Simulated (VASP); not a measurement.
Here is a VASP 6.6.1 calculation.

File POSCAR:

```
ZrS2
1.0
    1.9465146921      1.0620117005      5.9893517699
   -1.9465146921      1.0620117005      5.9893517699
    0.0000000000     -2.1240234010      5.9893517699
Zr S
1 2
Direct
    0.0000000000      0.0000000000      0.0000000000
    0.2595893325      0.2595893325      0.2485137548
    0.7404106675      0.7404106675      0.7514862452
```

File INCAR.step1:

```
PREC = Accurate
ENCUT = 520
ISMEAR = 0
SIGMA = 0.01
LREAL = F
LASPH = T
NELM = 100
NBANDS = 19
GGA = PE
ALGO = Normal
EDIFF = 1E-4
LWAVE = T
LCHARG = F
```

Contents of INCAR.step2:

```
PREC = Accurate
ENCUT = 520
EDIFF = 1E-7
ISMEAR = 0
SIGMA = 0.01
LREAL = F
LASPH = T
NELM = 100
ALGO = Normal
ISIF = 2
LWAVE = F
LCHARG = T
METAGGA = R2SCAN
LMIXTAU = T
LELF = T
LVHAR = T
NBANDS = 19
ISTART = 1
```

Contents of KPOINTS:

```
regular mesh
0
Gamma
  8 8 8
```

Potentials or basis: VASP PAW PBE potentials, release 64 (Zr_sv, S).

Run with:

```console
$ cat potpaw_PBE.64/Zr_sv/POTCAR potpaw_PBE.64/S/POTCAR > POTCAR
$ cp INCAR.step1 INCAR
$ mpirun -np 1 vasp_std > vasp.out
$ cp INCAR.step2 INCAR
$ mpirun -np 1 vasp_std > vasp.out
```

Question: What does it give for the largest force?

Answer: 0.028 eV/Å.

Question: Estimate the band gap on the k mesh.

Answer: 1.24 eV, indirect (least direct gap 1.54 eV).

Question: Estimate the pressure.

Answer: -2.2 GPa.

Forces in eV/Å, atoms in the order of the input:
```
Zr   0.000  0.000  0.000
S    0.000  0.001  0.028
S    0.000 -0.001 -0.028
```

Caveat: the cell differs from its parent crystal (uniaxial x strain +5.8%); the PAW data sets were made with another functional, which shifts forces and pressure a little. A k mesh can miss the band edges.

The r2SCAN single point behind this (3 atoms in its input) took 13 min on one MPI rank of Intel Xeon 6975P-C (Granite Rapids). The host was shared with other jobs.
